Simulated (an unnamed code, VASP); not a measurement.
**Ru in VASP and in the unnamed code**

The input INCAR:

```
SYSTEM = Ru
PREC = Accurate ; ENCUT = 520
EDIFF = 1E-7 ; ISMEAR = 0
SIGMA = 0.15 ; LREAL = .False.
LASPH = .True. ; NELM = 100
ALGO = Fast ; ISIF = 2
LWAVE = .False. ; LCHARG = .False.
GGA = PE ; NBANDS = 21
```

KPOINTS

```
regular mesh
0
Gamma
  18 18 10
  0 0 0
```

The input POSCAR:

```
Ru
1.0
    2.7833000000      0.0000000000      0.0000000000
   -1.3916500000      2.4104085063      0.0000000000
    0.0000000000      0.0000000000      4.2966597850
Ru
2
Direct
    0.3333333333      0.6666666667      0.2500000000
    0.6666666667      0.3333333333      0.7500000000
```

Input for the unnamed code:

```yaml
crystal:
  lattice:
    - [2.7833, 0.0, 0.0]
    - [-1.39165, 2.4104085063, 0.0]
    - [0.0, 0.0, 4.296659785]
  atoms:
    - { symbol: Ru, position: [0.3333333333, 0.6666666667, 0.25] }
    - { symbol: Ru, position: [0.6666666667, 0.3333333333, 0.75] }
basis:
  ecutwfc: 420
kpoints:
  mp_grid: { grid: [18, 18, 10] }
hamiltonian:
  xc: pbe
  pseudopotentials: { kind: paw, paw: { folder: soft_1 } }
scf:
  occupations: { method: gaussian, width: 0.15 }
output:
  forces: true
  stress: true
  eigenvalues: true
```

Alike in both runs: task single point; functional PBE; k mesh 18 × 18 × 10; occupations gaussian, width 0.15 eV; no spin polarisation.

|  | VASP | unnamed code |
| --- | --- | --- |
| version | VASP 6.6.1 | unnamed code |
| potentials or method | VASP PAW PBE potentials, release 64 (Ru_pv) | scalar-relativistic, plane waves, PAW |
| plane-wave cutoff (eV) | 520 | 420 |
| valence electrons in the cell | 28 | 32 |

|  | VASP | unnamed code | unnamed code less VASP |
| --- | --- | --- | --- |
| gap on the k mesh at the Fermi level (eV) | none | none | - |
| pressure (GPa) | -12.5 | -12.4 | +0.07 |
| traceless stress, the component that is largest in VASP (GPa) | 5.01 | 5.02 | +0.005 |

A gap of «none» marks a metal or a gap that the smearing closes. With one functional, cell and mesh, what is left measures potentials, basis and numerics. VASP's potentials hold 28 valence electrons a cell and the unnamed code's 32, so a difference there can come from the potentials and not from the codes.

Cost of the runs:

- unnamed code: 12 s of wall time on 1 thread of an Arm Neoverse N1, started by `dft run input.yaml --threads 1 --pin off --max-ram 2048MiB --backend cpu --events-out ev --progress --plain --runs-dir out`.

Each run was timed once on a shared host, so it is rough. A time includes anything else that the run computed. The unnamed code was a development build.
